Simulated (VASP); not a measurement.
MoS2, 3 atoms in the cell. The cell holds a slab with vacuum, 3 atoms: a = 3.184 Å, b = 3.184 Å, c = 30.573 Å, α = 90.00°, β = 90.00°, γ = 120.00°. 

```yaml
Program: VASP 6.6.1
Task: single point
Functional: r2SCAN0
Potentials_or_basis: VASP PAW PBE potentials, release 64 (Mo_sv, S)
Cutoff: 520 eV
k_mesh: 6 × 6 × 1
Occupations: gaussian, width 0.01 eV
Spin: no spin polarisation
Dipole_correction: yes
Grid_for_exact_exchange_PRECFOCK: Normal
Further_INCAR_settings: ALGO = Normal; EDIFF = 1e-07; NBANDS = 20
Share_of_exact_exchange: 0.25
```

Potentials or basis: VASP PAW PBE potentials, release 64 (Mo_sv, S).

Command:

```sh
$ cat potpaw_PBE.64/Mo_sv/POTCAR potpaw_PBE.64/S/POTCAR > POTCAR
$ cp INCAR.step1 INCAR
$ mpirun -np 1 vasp_std > vasp.out
$ cp INCAR.step2 INCAR
$ mpirun -np 1 vasp_std > vasp.out
```

Hardware: 1 thread of Intel Xeon 8259CL (shared host).

**Question.** Estimate the wall time of this run.

**Answer.** Run time: 83 min on 1 thread of Intel Xeon 8259CL, on a shared host, peak memory 0.47 GiB. Counts: k points 7.
